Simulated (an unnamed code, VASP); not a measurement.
One calculation of SrTiO3, two programs

Contents of POSCAR:

```
SrTiO3
1.0
    3.9068515016      0.0000000000      0.0000000000
    0.0000000000      3.9068515016      0.0000000000
    0.0000000000      0.0000000000      3.8677829865
Sr Ti O
1 1 3
Direct
    0.0000000000      0.0000000000      0.0000000000
    0.5000000000      0.5000000000      0.5000000000
    0.5000000000      0.5000000000      0.0000000000
    0.5000000000      0.0000000000      0.5000000000
    0.0000000000      0.5000000000      0.5000000000
```

The input INCAR.step1:

```
PREC = Accurate
ENCUT = 520
ISMEAR = 0
SIGMA = 0.01
LREAL = F
LASPH = T
NELM = 150
MAGMOM = 0 0 0 0 0 0 0 0 0 0 0 0 0 0 0
LSORBIT = T
GGA_COMPAT = F
LMAXMIX = 4
NBANDS = 55
GGA = PE
ALGO = Normal
EDIFF = 1E-4
LWAVE = T
LCHARG = F
```

INCAR.step2

```
PREC = Accurate
ENCUT = 520
EDIFF = 1E-7
ISMEAR = 0
SIGMA = 0.01
LREAL = F
LASPH = T
NELM = 150
ALGO = Normal
ISIF = 2
LWAVE = F
LCHARG = F
MAGMOM = 0 0 0 0 0 0 0 0 0 0 0 0 0 0 0
LORBIT = 11
LSORBIT = T
GGA_COMPAT = F
LORBMOM = T
LMAXMIX = 4
METAGGA = R2SCAN
LMIXTAU = T
NBANDS = 55
ISTART = 1
```

File KPOINTS:

```
Automatic mesh
0
Gamma
  6 6 6
```

Input for the unnamed code:

```yaml
crystal:
  lattice:
    - [3.9068515016, 0.0, 0.0]
    - [0.0, 3.9068515016, 0.0]
    - [0.0, 0.0, 3.8677829865]
  atoms:
    - { symbol: Sr, position: [0.0, 0.0, 0.0] }
    - { symbol: Ti, position: [0.5, 0.5, 0.5] }
    - { symbol: O, position: [0.5, 0.5, 0.0] }
    - { symbol: O, position: [0.5, 0.0, 0.5] }
    - { symbol: O, position: [0.0, 0.5, 0.5] }
kpoints:
  mp_grid: { grid: [6, 6, 6] }
  band_path:
    path: [[0.0, 0.0, 0.0], [0.0, 0.5, 0.0], [0.5, 0.5, 0.0], [0.5, 0.5, 0.5]]
    npoints: 1
hamiltonian:
  xc: r2scan
scf:
  occupations: { method: fixed }
  n_extra_bands: 10
magnetization:
  noncollinear: true
  spin_orbit: true
output:
  forces: true
  stress: true
  eigenvalues: true
  write_density: true
  write_potential: true
  elf: true
  volumetric_format: npy
```

Change from the starting cell: uniaxial_z strain -1.0%.

Alike in both runs: task single point; functional r2SCAN; k mesh 6 × 6 × 6; non-collinear spin, spin-orbit coupling.

|  | VASP | unnamed code |
| --- | --- | --- |
| version | VASP 6.6.1 | unnamed code |
| potentials or method | VASP PAW PBE potentials, release 64 (Sr_sv, Ti_sv, O) | plane waves, PAW |
| plane-wave cutoff (eV) | 520 | 500 |
| occupations | gaussian, width 0.01 eV | fixed |
| valence electrons in the cell | 40 | 40 |

|  | VASP | unnamed code | unnamed code less VASP |
| --- | --- | --- | --- |
| pressure (GPa) | 2.9 | 2.0 | -0.95 |
| traceless stress, the component that is largest in VASP (GPa) | 1.78 | 1.74 | -0.035 |

VASP's potentials were made for PBE, not for r2SCAN.

How long it took:

- unnamed code: 10 s of wall time on 1 NVIDIA H100 GPU, with 2 threads of an AMD EPYC 7R13 (Zen 3).

Each time is that of a single run on a host shared with other jobs, which can slow it. A run may also have computed things that aren't shown. The unnamed code was a development build. These times show the scale of the cost.
